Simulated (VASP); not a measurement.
# N (Pnnm) in VASP: single point with LDA

Aim: the single point of N with LDA.

Everything below comes from runs of VASP 6.6.1. Logs are shortened: lines on timing, memory, paths and dates and some standing lists are left out, and cuts for length are marked.

## (1) The cell of the first run

Symmetry: Pnnm, No. 58, orthorhombic system. The conventional cell has a = 4.113 Å, b = 4.931 Å, c = 2.717 Å, α = 90.00°, β = 90.00°, γ = 90.00°. N (site symmetry m) has 1 N at 1.34 Å within 1.8 Å.

## (2) Single point, LDA

INCAR

```
SYSTEM = N
PREC = Accurate
ENCUT = 520
EDIFF = 1E-6
ISMEAR = -1
SIGMA = 0.1
LREAL = .FALSE.
LASPH = .TRUE.
NELM = 80
ALGO = Normal
ISIF = 2
LWAVE = .FALSE.
LCHARG = .FALSE.
NBANDS = 18
```

KPOINTS

```
Automatic mesh
0
G
  6 5 8
  0 0 0
```

POSCAR

```
N
1.0
    4.1132220000      0.0000000000      0.0000000000
    0.0000000000      4.9313010000      0.0000000000
    0.0000000000      0.0000000000      2.7170920000
N
4
Direct
    0.3793930000      0.9088430000      0.5000000000
    0.1206070000      0.4088430000      0.0000000000
    0.6206070000      0.0911570000      0.5000000000
    0.8793930000      0.5911570000      0.0000000000
```

Potentials or basis: VASP PAW LDA potentials, release 64 (N).

Command:

```sh
> cat potpaw_LDA.64/N/POTCAR > POTCAR
> mpirun -np 1 vasp_std > vasp.out
```

OUTCAR:

```text
SYSTEM = N
   PREC = Accurate
   ENCUT = 520
   EDIFF = 1E-6
   ISMEAR = -1
   LREAL = .FALSE.
   LASPH = .TRUE.
   NELM = 80
   ISIF = 2

 ion  position               nearest neighbor table
   1  0.379  0.909  0.500-   3 1.34
   2  0.121  0.409  0.000-   4 1.34
   3  0.621  0.091  0.500-   1 1.34
   4  0.879  0.591  0.000-   2 1.34

  LATTYP: Found a simple orthorhombic cell.
 ALAT       =     2.7170920000
 B/A-ratio  =     1.5138324356
 C/A-ratio  =     1.8149186704

  Lattice vectors:

 A1 = (   0.0000000000,   0.0000000000,   2.7170920000)
 A2 = (   4.1132220000,   0.0000000000,   0.0000000000)
 A3 = (   0.0000000000,   4.9313010000,   0.0000000000)

Analysis of symmetry for initial positions (statically):
=====================================================================
 Subroutine PRICEL returns:
 Original cell was already a primitive cell.

 Routine SETGRP: Setting up the symmetry group for a
 simple orthorhombic supercell.

 Subroutine GETGRP returns: Found  8 space group operations
 (whereof  4 operations were pure point group operations)
 out of a pool of  8 trial point group operations.

The static configuration has the point symmetry C_2h.
 The point group associated with its full space group is D_2h.

Analysis of symmetry for dynamics (positions and initial velocities):
=====================================================================
 Subroutine PRICEL returns:
 Original cell was already a primitive cell.

 Routine SETGRP: Setting up the symmetry group for a
 simple orthorhombic supercell.

 Subroutine GETGRP returns: Found  8 space group operations
 (whereof  4 operations were pure point group operations)
 out of a pool of  8 trial point group operations.

The dynamic configuration has the point symmetry C_2h.
 The point group associated with its full space group is D_2h.

 Subroutine INISYM returns: Found  8 space group operations
 (whereof  4 operations are pure point group operations),
 and found     1 'primitive' translations

----------------------------------------------------------------------------------------

                                     Primitive cell

  volume of cell :      55.1122

  direct lattice vectors                    reciprocal lattice vectors
     4.113222000  0.000000000  0.000000000     0.243118412  0.000000000  0.000000000
     0.000000000  4.931301000  0.000000000     0.000000000  0.202786242  0.000000000
     0.000000000  0.000000000  2.717092000     0.000000000  0.000000000  0.368040537
[... 89 lines left out ...]
   LREAL  =      F    real-space projection
   EDIFFG = 0.1E-04   stopping-criterion for IOM
   NSW    =      0    number of steps for IOM
   IBRION =     -1    ionic relax: 0-MD 1-quasi-New 2-CG
   NFREE  =      0    steps in history (QN), initial steepest desc. (CG)
   ISIF   =      2    stress and relaxation
   ISYM   =      2    0-nonsym 1-usesym 2-fastsym
   POTIM  = 0.5000    time-step for ionic-motion
   TEBEG  =    0.0;   TEEND  =   0.0 temperature during run
   PSTRESS=    0.0 pullay stress
   NELECT =      20.0000    total number of electrons
   NUPDOWN=      -1.0000    fix difference up-down
   EMIN   =  10.00;   EMAX   =-10.00  energy-range for DOS
   EFERMI =   0.00;   METHOD = LEGACY
   ISMEAR =    -1;   SIGMA  =   0.10  broadening in eV -4-tet -1-fermi 0-gaus
   EFERMI_NEDOS =   21; number of points for ismear=-14 and -15
   IALGO  =     38    algorithm
   IMIX   =      4    mixing-type and parameters
     AMIX     =   0.40;   BMIX     =  1.00
     AMIX_MAG =   1.60;   BMIX_MAG =  1.00
  volume/ion in A,a.u.               =      13.78        92.98
  Fermi-wavevector in a.u.,A,eV,Ry     =   1.167711  2.206654 18.552221  1.363550
  Thomas-Fermi vector in A             =   2.304208
   LORBIT       =      0    0 simple, 1 ext, 2 COOP (PROOUT), +10 PAW based schemes
   GGA     = CA    functional components
   LHFCALC =     F    Hartree Fock is set to
   AEXX    =    0.0000 exact exchange contribution
   IVDW    =     0    specifies the selected vdW correction
   LEPSILON=     F    determine dielectric tensor
   LRPA    =     F    only Hartree local field effects (RPA)
 non-spin polarized calculation
  energy-cutoff  :      520.00
  volume of cell :       55.11
 maximum number of plane-waves:      1506
 NGX is ok and might be reduce to    32

 number of electron      20.0000001 magnetization

 Free energy of the ion-electron system (eV)
  ---------------------------------------------------
  ext. energy  EPLUGINS =         0.00000000
  ---------------------------------------------------
  free energy    TOTEN  =       -29.89658871 eV

  energy without entropy =      -29.89657979  energy(sigma->0) =      -29.89658425

 E-fermi :  -1.3055     XC(G=0):  -9.4416

 val. band max:       -2.3002856591   @ k =   0.0000   0.0000   0.0000
 cond. band min:      -0.4828181835   @ k =   0.0000   0.0000   0.0000
 fundamental gap:      1.8174674755
 Fermi energy:        -1.3055330322

 k-point     1 :       0.0000    0.0000    0.0000
  band No.  band energies     occupation
      1     -19.5462      2.00000
      2     -18.9650      2.00000
      3      -9.6668      2.00000
      4      -9.1480      2.00000
      5      -5.4959      2.00000
      6      -4.5308      2.00000
[... 481 lines left out ...]
      5      -4.7861      2.00000
      6      -4.7861      2.00000
[... 10 lines left out ...]
     17      12.0550      0.00000
     18      12.0551      0.00000

 [... further k-points ...]

------------------------ aborting loop because EDIFF is reached ----------------------------------------

  FORCE on cell =-STRESS in cart. coord.  units (eV):
  Direction    XX          YY          ZZ          XY          YZ          ZX
  --------------------------------------------------------------------------------------
  -------------------------------------------------------------------------------------
  Total      -22.0190210    -17.1273620      4.6177828      0.0000000      0.0000000      0.0000000
  in kB     -640.1187992   -497.9125275    134.2443703      0.0000000      0.0000000      0.0000000
  external PRESSURE =    -334.5956521 kB  Pullay stress =       0.0000000 kB

 VOLUME and BASIS-vectors are now :
 -----------------------------------------------------------------------------
  energy-cutoff  :      520.00
  volume of cell :       55.11
      direct lattice vectors                 reciprocal lattice vectors
     4.113222000  0.000000000  0.000000000     0.243118412  0.000000000  0.000000000
     0.000000000  4.931301000  0.000000000     0.000000000  0.202786242  0.000000000
     0.000000000  0.000000000  2.717092000     0.000000000  0.000000000  0.368040537

 POSITION                                       TOTAL-FORCE (eV/Angst)
 -----------------------------------------------------------------------------------
      1.56053      4.48178      1.35855        11.415897     10.472176      0.000000
      0.49608      2.01613      0.00000       -11.415897     10.472176      0.000000
      2.55269      0.44952      1.35855       -11.415897    -10.472176      0.000000
      3.61714      2.91517      0.00000        11.415897    -10.472176      0.000000
 -----------------------------------------------------------------------------------
    total drift:                                0.000000     -0.000000      0.000000

  FREE ENERGIE OF THE ION-ELECTRON SYSTEM (eV)
  ---------------------------------------------------
  free  energy   TOTEN  =       -29.8965887052 eV

  energy  without entropy=      -29.8965797907  energy(sigma->0) =      -29.89658425
```

It took 27 s on 1 thread of Intel Xeon (Emerald Rapids), shared host; peak memory 0.16 GiB.

Results:

```yaml
Free_energy: -29.8966 eV
Pressure: -33.5 GPa
Largest_force: 15.492 eV/Å
Band_gap_on_the_k_mesh: 1.82 eV
```

Forces on the atoms (eV/Å):
```
N    11.416  10.472   0.000
N   -11.416  10.472   0.000
N   -11.416 -10.472   0.000
N    11.416 -10.472   0.000
```

Caveat: the stress differs along the axes, from -64 to 13 GPa; forces of over 1 eV/Å act on the atoms, so gaps and moduli don't describe the material at rest. A k mesh can miss the band edges.
